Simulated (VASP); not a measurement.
Hf2GaCNO2 (an interface model): single point with PBE+D3(BJ)

Hf2GaCNO2 (an interface model):

```xyz
7
Lattice="3.2334 0.0000 0.0000 -1.6167 2.8002 0.0000 0.0000 0.0000 22.7800" Properties=species:S:1:pos:R:3 pbc="T T T"
Ga    0.0000    1.8668    7.7330
N     1.6167    0.9334    7.7368
O     0.0000    0.0000   10.5714
O     1.6167    0.9334   15.2263
Hf    1.6167    0.9334   11.5153
Hf    0.0000    0.0000   14.2731
C     0.0000    1.8668   12.8941
```

```
Program                : VASP 6.6.1
Task                   : single point
Functional             : PBE
Dispersion             : D3(BJ)
Potentials or basis    : VASP PAW PBE potentials, release 64 (Ga_d, N, O, Hf_pv, C)
Cutoff                 : 520 eV
k mesh                 : 12 × 12 × 1
Occupations            : gaussian, width 0.04 eV
Spin                   : no spin polarisation
Dipole correction      : yes
Further INCAR settings : ALGO = Normal; EDIFF = 1e-06; NBANDS = 36; NELMDL = -8
```

```json
{
  "Largest force": "0.187 eV/Å",
  "Band gap on the k mesh": "0.94 eV (least direct gap 1.32 eV)",
  "Dispersion energy per atom": "-0.195 eV"
}
```

Forces on the atoms (eV/Å):
```
Ga   0.000  0.000  0.000
N    0.000  0.000  0.000
O    0.000  0.000  0.185
O    0.000  0.000 -0.187
Hf   0.000  0.000 -0.097
Hf   0.000  0.000  0.098
C    0.000  0.000  0.000
```

Levels at points of the mesh, in eV from the valence-band top:
```tsv
k point	band 25	band 26	band 27	band 28	band 29	band 30
(0.00, 0.00, 0.00)	-0.37	0.00	0.00	2.19	2.34	2.34
(0.50, 0.00, 0.00)	-1.56	-1.10	-0.38	0.94	3.54	4.49
```

It took 5 min on 1 thread of Intel Xeon 8481C, with other jobs on the host, peak memory 0.43 GiB.

Caveat: spin-orbit coupling is left out, which moves the levels of the heavy elements.
